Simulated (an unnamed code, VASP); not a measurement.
## One calculation of Os, two programs

```xyz
4
Lattice="2.7056 0.0000 0.0000 -1.3528 2.3431 0.0000 0.0000 0.0000 8.6852" Properties=species:S:1:pos:R:3 pbc="T T T"
Os    1.3528    2.3431    0.0000
Os    2.7056    0.0000    4.3426
Os    0.0000    1.5621    2.1713
Os    1.3528    0.7810    6.5139
```

Alike in both runs: task single point; functional PBE; k mesh 15 × 15 × 4; occupations fermi-dirac, width 0.1 eV; no spin polarisation.

|  | VASP | unnamed code |
| --- | --- | --- |
| version | VASP 6.6.1 | unnamed code |
| potentials or method | VASP PAW PBE potentials, release 64 (Os) | plane waves (420 eV) with PAW, scalar-relativistic |
| plane-wave cutoff (eV) | 520 | 420 |
| valence electrons in the cell | 32 | 64 |

```csv
,VASP,unnamed code,unnamed code less VASP
pressure (GPa),17.6,17.4,-0.24
"traceless stress, the component that is largest in VASP (GPa)",1.63,1.67,+0.042
```

VASP's potentials hold 32 valence electrons a cell and the unnamed code's 64, so a difference there can come from the potentials and not from the codes.

Spin-orbit coupling is off throughout.
